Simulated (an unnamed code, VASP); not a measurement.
**Two plane-wave programs on AgAs2**

```
Ag As
1.0
    -1.86585    1.86585    4.46287
     1.86585   -1.86585    4.46287
     1.86585    1.86585   -4.46287
Ag As
1 2
Direct
  0.00000 0.00000 0.00000
  0.70346 0.70346 0.00000
  0.29654 0.29654 0.00000
```

Alike in both runs: functional PBE; k mesh 18 × 18 × 18; occupations gaussian, width 0.1 eV; no spin polarisation.

The unnamed code relaxed the structure, and its values are those at the end. VASP's run is a single point on that final structure, the one shown.

|  | VASP | unnamed code |
| --- | --- | --- |
| version | VASP 6.6.1 | unnamed code |
| potentials or method | VASP PAW PBE potentials, release 64 (Ag, As) | scalar-relativistic, plane waves, PAW |
| plane-wave cutoff (eV) | 520 | 420 |
| valence electrons in the cell | 21 | 49 |

|  | VASP | unnamed code | unnamed code less VASP |
| --- | --- | --- | --- |
| gap on the k mesh at the Fermi level (eV) | none | none | - |
| pressure (GPa) | 0.1 | 0.0 | -0.07 |
| rms of the force components (eV/Å) | 0.006 | 0.000 | -0.0055 |

A gap of «none» marks a metal or a gap that the smearing closes. The functional is the same, so the differences come from potentials, cutoffs and numerics. VASP's potentials hold 21 valence electrons a cell and the unnamed code's 49, so a difference there can come from the potentials and not from the codes.

Cost of the runs:

|  | unnamed code | VASP |
| --- | --- | --- |
| wall time | 140 s | not given |
| run on | 1 thread | 1 core |
| processor | Intel Xeon 6975P-C (Granite Rapids) | Intel Xeon Platinum 8259CL (Skylake/Cascade Lake) |
| launch command | `dft run input.yaml --threads 1 --pin off --max-ram 2560MiB --backend cpu --events-out ev --progress --plain --runs-dir out` | `mpirun -np 1 vasp_std > vasp.out` |

Each time is that of a single run on a shared host, so it is rough. The unnamed code's time covers its whole relaxation, of 7 steps. The unnamed code was a development build.
